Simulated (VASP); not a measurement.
# Al3B2W (P3m1) in VASP: a series of runs, part 2 of 2

VASP 6.6.1.

### Step 4. Relaxation of cell and atoms, PBE

This run uses another cell than the first one, of 12.61 Å³/atom.

The input, INCAR:

```
ALGO     = Normal         # electronic algorithm
EDIFF    = 1E-7           # SCF threshold, eV
EDIFFG   = -0.08          # ionic threshold
ENCUT    = 600            # plane-wave cutoff, eV
GGA      = PE             # functional
IBRION   = 2              # ionic algorithm
ISIF     = 3              # what is computed and relaxed
ISMEAR   = 0              # smearing method
LASPH    = True           # aspherical terms in the spheres
LCHARG   = False          # write CHGCAR
LREAL    = False          # projectors in reciprocal space
LWAVE    = False          # write WAVECAR
NELM     = 80             # most SCF steps
NSW      = 36             # ionic steps
PREC     = Accurate       # precision mode
SIGMA    = 0.2            # smearing width, eV
```

The input, KPOINTS:

```
k-points
0
Gamma
  6 6 2
```

The input, POSCAR:

```
Al3B2W
1.0
    3.0500000000      0.0000000000      0.0000000000
   -1.5250000000      2.6413774800      0.0000000000
    0.0000000000      0.0000000000      9.3900000000
Al B W
3 2 1
Direct
    0.0000000000      0.0000000000      0.8250000000
    0.3333333300      0.6666666700      0.3850000000
    0.6666666700      0.3333333300      0.6050000000
    0.3333333300      0.6666666700      0.0000000000
    0.6666666700      0.3333333300      0.0000000000
    0.0000000000      0.0000000000      0.1650000000
```

Started as:

```bash
$ cat potpaw_PBE.64/Al/POTCAR potpaw_PBE.64/B/POTCAR potpaw_PBE.64/W_sv/POTCAR > POTCAR
$ mpirun -np 1 vasp_std > vasp.out
```

Run time: 3.3 min. Hardware: 1 thread of Intel Xeon 8259CL, shared host; peak memory 0.23 GiB.

The run converged. Its results:

| Property | Result |
| --- | --- |
| Free energy | -37.8636 eV |
| Relaxed volume | 12.65 Å³/atom |
| Relaxed cell | a = 2.959 Å, b = 2.959 Å, c = 10.014 Å, α = 90.00°, β = 90.00°, γ = 120.00° |
| Space group after relaxing (to 0.1 Å) | P3m1 (No. 156) |
| Energy gained by relaxing | 34.9 meV/atom |
| Ionic steps | 6 |
| Pressure after relaxing | 0.7 GPa |
| Largest force after relaxing | 0.062 eV/Å |
| Band gap on the k mesh | zero (an odd number of electrons rules out a gap without spin polarisation) |

Forces in eV/Å, atoms in the order of the input:
```
Al   0.000  0.000 -0.041
Al   0.000  0.000 -0.062
Al   0.000  0.000 -0.016
B    0.000  0.000  0.048
B    0.000  0.000  0.057
W    0.000  0.000  0.013
```

Step by step:
| step | energy change (eV) | largest force (eV/Å) | pressure (GPa) | volume (Å³) |
| --- | --- | --- | --- | --- |
| 1 | 0.0000 | 0.5169 | 0.61 | 75.65 |
| 2 | -0.1871 | 0.3118 | -0.47 | 76.09 |
| 3 | -0.2056 | 0.2049 | -0.45 | 76.23 |
| 4 | -0.2069 | 0.1762 | -0.41 | 76.27 |
| 5 | -0.2071 | 0.1641 | -0.38 | 76.28 |
| 6 | -0.2093 | 0.0620 | 0.65 | 75.91 |

Final structure:
```cif
data_structure
_symmetry_space_group_name_H-M 'P 1'
_symmetry_Int_Tables_number 1
_cell_length_a 2.9586
_cell_length_b 2.9586
_cell_length_c 10.0140
_cell_angle_alpha 90.000
_cell_angle_beta 90.000
_cell_angle_gamma 120.000
_cell_volume 75.91
loop_
_atom_site_label
_atom_site_type_symbol
_atom_site_fract_x
_atom_site_fract_y
_atom_site_fract_z
_atom_site_occupancy
Al1 Al 0.00000 0.00000 0.82626 1
Al2 Al 0.33333 0.66667 0.38075 1
Al3 Al 0.66667 0.33333 0.60951 1
B1 B 0.33333 0.66667 0.99809 1
B2 B 0.66667 0.33333 0.00144 1
W1 W 0.00000 0.00000 0.16395 1
```

Levels at points of the mesh, in eV from the Fermi level:
| k point | band 13 | band 14 | band 15 | band 16 | band 17 | band 18 |
| --- | --- | --- | --- | --- | --- | --- |
| (0.00, 0.00, 0.00) | 0.16 | 0.16 | 0.18 | 0.72 | 0.72 | 4.39 |
| (0.50, 0.00, 0.00) | -3.41 | -0.79 | -0.58 | 0.38 | 1.28 | 2.75 |
| (0.00, 0.00, 0.50) | 0.16 | 0.16 | 0.23 | 0.72 | 0.72 | 4.62 |
| (0.50, 0.00, 0.50) | -2.77 | -1.57 | -1.28 | 1.28 | 1.72 | 3.06 |

Caveat: the k points lie up to 0.41 Å⁻¹ apart in the final cell, too coarse for converged energies and pressures of a metal; spin-orbit coupling is left out, which moves the levels of the heavy elements; the relaxation stopped at a loose force limit of 0.08 eV/Å, so its end isn't a converged minimum.

### Step 5. Single point, PBE

This run uses another cell than the first one, of 12.65 Å³/atom.

The input, INCAR:

```
PREC = Accurate
ENCUT = 520
EDIFF = 1E-6
ISMEAR = 0
SIGMA = 0.1
LREAL = False
LASPH = True
NELM = 100
ALGO = Fast
ISIF = 2
LWAVE = False
LCHARG = False
GGA = PE
NBANDS = 24
```

The input, KPOINTS:

```
regular mesh
0
Gamma
  12 12 4
```

The input, POSCAR:

```
Al3B2W
1.0
    2.9731084963      0.0000000000      0.0000000000
   -1.4865542482      2.5747874860      0.0000000000
    0.0000000000      0.0000000000      9.9168720760
Al B W
3 2 1
Direct
    0.0000000000      0.0000000000      0.8246548483
    0.3333333333      0.6666666667      0.3834453955
    0.6666666667      0.3333333333      0.6077208623
    0.3333333333      0.6666666667      0.9972960200
    0.6666666667      0.3333333333      0.0023960778
    0.0000000000      0.0000000000      0.1644867961
```

Potentials or basis: VASP PAW PBE potentials, release 64 (Al, B, W_sv).

Started as:

```bash
$ cat potpaw_PBE.64/Al/POTCAR potpaw_PBE.64/B/POTCAR potpaw_PBE.64/W_sv/POTCAR > POTCAR
$ mpirun -np 1 vasp_std > vasp.out
```

OUTCAR:

```text
PREC = Accurate
   ENCUT = 520
   EDIFF = 1E-6
   ISMEAR = 0
   LREAL = False
   LASPH = True
   NELM = 100
   ISIF = 2
   GGA = PE

 ion  position               nearest neighbor table
   1  0.000  0.000  0.825-   4 2.42   4 2.42   4 2.42   5 2.46   5 2.46   5 2.46   3 2.75   3 2.75
                             3 2.75   6 3.37
   2  0.333  0.667  0.383-   6 2.77   6 2.77   6 2.77   3 2.81   3 2.81   3 2.81
   3  0.667  0.333  0.608-   1 2.75   1 2.75   1 2.75   2 2.81   2 2.81   2 2.81
   4  0.333  0.667  0.997-   5 1.72   5 1.72   5 1.72   6 2.39   6 2.39   6 2.39   1 2.42   1 2.42
                             1 2.42
   5  0.667  0.333  0.002-   4 1.72   4 1.72   4 1.72   6 2.35   6 2.35   6 2.35   1 2.46   1 2.46
                             1 2.46
[... 860 lines left out ...]
  Total        0.0522072      0.0522072      0.0214584     -0.0000000      0.0000000     -0.0000000
  in kB        1.1018293      1.1018293      0.4528777     -0.0000000      0.0000000     -0.0000000
  external PRESSURE =       0.8855121 kB  Pullay stress =       0.0000000 kB

 VOLUME and BASIS-vectors are now :
 -----------------------------------------------------------------------------
  energy-cutoff  :      520.00
  volume of cell :       75.91
      direct lattice vectors                 reciprocal lattice vectors
     2.973108496  0.000000000  0.000000000     0.336348304  0.194190784  0.000000000
    -1.486554248  2.574787486  0.000000000     0.000000000  0.388381568  0.000000000
     0.000000000  0.000000000  9.916872076     0.000000000  0.000000000  0.100838247

 POSITION                                       TOTAL-FORCE (eV/Angst)
 -----------------------------------------------------------------------------------
      0.00000      0.00000      8.17800         0.000000     -0.000000      0.000150
     -0.00000      1.71652      3.80258        -0.000000      0.000000      0.006894
      1.48655      0.85826      6.02669         0.000000      0.000000     -0.002525
     -0.00000      1.71652      9.89006         0.000000     -0.000000     -0.018317
      1.48655      0.85826      0.02376         0.000000      0.000000     -0.019677
      0.00000      0.00000      1.63119         0.000000      0.000000      0.033475
 -----------------------------------------------------------------------------------
    total drift:                                0.000000     -0.000000      0.000100

  FREE ENERGIE OF THE ION-ELECTRON SYSTEM (eV)
  ---------------------------------------------------
  free  energy   TOTEN  =       -37.8719248831 eV

  energy  without entropy=      -37.8633070210  energy(sigma->0) =      -37.86761595
```

OSZICAR:

```text
N       E                     dE             d eps       ncg     rms          rms(c)
DAV:   1     0.158897721248E+03    0.15890E+03   -0.14283E+04  3624   0.110E+03
DAV:   2    -0.339010960516E+02   -0.19280E+03   -0.18272E+03  3624   0.287E+02
DAV:   3    -0.414531397265E+02   -0.75520E+01   -0.73296E+01  4408   0.535E+01
DAV:   4    -0.415663431898E+02   -0.11320E+00   -0.11297E+00  3872   0.653E+00
DAV:   5    -0.415681694927E+02   -0.18263E-02   -0.18261E-02  4320   0.911E-01    0.251E+01
RMM:   6    -0.384769627504E+02    0.30912E+01   -0.86011E+00  4230   0.138E+01    0.795E+00
RMM:   7    -0.381411866320E+02    0.33578E+00   -0.11399E+00  4255   0.476E+00    0.556E+00
RMM:   8    -0.378930608432E+02    0.24813E+00   -0.52786E-01  4228   0.356E+00    0.116E+00
RMM:   9    -0.378740797775E+02    0.18981E-01   -0.74147E-02  4559   0.134E+00    0.516E-01
RMM:  10    -0.378721710779E+02    0.19087E-02   -0.13235E-02  4507   0.566E-01    0.164E-01
RMM:  11    -0.378719488075E+02    0.22227E-03   -0.22241E-03  4483   0.246E-01    0.614E-02
RMM:  12    -0.378719277614E+02    0.21046E-04   -0.36478E-04  4379   0.105E-01    0.305E-02
RMM:  13    -0.378719236704E+02    0.40910E-05   -0.91649E-05  4577   0.553E-02    0.535E-03
RMM:  14    -0.378719245196E+02   -0.84924E-06   -0.16841E-05  4594   0.280E-02    0.653E-03
RMM:  15    -0.378719248831E+02   -0.36347E-06   -0.38351E-06  3412   0.112E-02
   1 F= -.37871925E+02 E0= -.37867616E+02  d E =-.861786E-02
```

Run time: 4 min. Hardware: 1 thread of Intel Xeon 8259CL, shared host; peak memory 0.29 GiB.

What came out:

| Quantity | Value |
| --- | --- |
| Free energy | -37.8719 eV |
| Pressure | 0.1 GPa |
| Largest force | 0.033 eV/Å |
| Band gap on the k mesh | zero (an odd number of electrons rules out a gap without spin polarisation) |

Forces in eV/Å, atoms in the order of the input:
```
Al   0.000  0.000  0.000
Al   0.000  0.000  0.007
Al   0.000  0.000 -0.003
B    0.000  0.000 -0.018
B    0.000  0.000 -0.020
W    0.000  0.000  0.033
```

Levels at points of the mesh, in eV from the Fermi level:
```
           k point  band 12  band 13  band 14  band 15  band 16  band 17
(0.00, 0.00, 0.00)    -2.56     0.15     0.15     0.54     0.80     0.80
(0.50, 0.00, 0.00)    -3.52    -3.28    -0.66    -0.40     0.53     1.33
(0.00, 0.00, 0.50)    -2.92     0.15     0.15     0.58     0.80     0.80
(0.50, 0.00, 0.50)    -3.25    -2.67    -1.41    -1.13     1.34     1.89
```

Caveat: spin-orbit coupling is left out, which moves the levels of the heavy elements.

### Step 6. The runs side by side

| task | cell | k mesh | cutoff (eV) | smearing | gap on the mesh (eV) | pressure (GPa) | largest force (eV/Å) |
| --- | --- | --- | --- | --- | --- | --- | --- |
| relaxation of cell and atoms | relaxed from a = 2.969, b = 2.969, c = 9.985 Å, angles 90.0, 90.0, 120.0°, 6 atoms, atomic positions A | 12 × 12 × 4 | 600 | gaussian 0.1 eV | none | 0.0 | 0.01 |
| single point | a = 2.969, b = 2.969, c = 9.985 Å, angles 90.0, 90.0, 120.0°, 6 atoms, atomic positions A | 6 × 6 × 2 | 520 | gaussian 0.2 eV | none | 0.3 | 0.04 |
| relaxation of cell and atoms | relaxed from a = 3.050, b = 3.050, c = 9.390 Å, angles 90.0, 90.0, 120.0°, 6 atoms, atomic positions B | 6 × 6 × 2 | 600 | gaussian 0.2 eV | none | 0.7 | 0.06 |
| single point | a = 2.973, b = 2.973, c = 9.917 Å, angles 90.0, 90.0, 120.0°, 6 atoms, atomic positions C | 12 × 12 × 4 | 520 | gaussian 0.1 eV | none | 0.1 | 0.03 |

Alike in all rows: level PBE; potentials or basis VASP PAW PBE potentials, release 64 (Al, B, W_sv); no spin polarisation.

Caveats: some runs use coarse meshes; spin-orbit coupling is left out, which moves the levels of the heavy elements; the relaxation stopped at a loose force limit of 0.08 eV/Å, so its end isn't a converged minimum (at least some runs).

Total energies depend on the potentials used, so only differences within one code and one set of settings carry meaning.
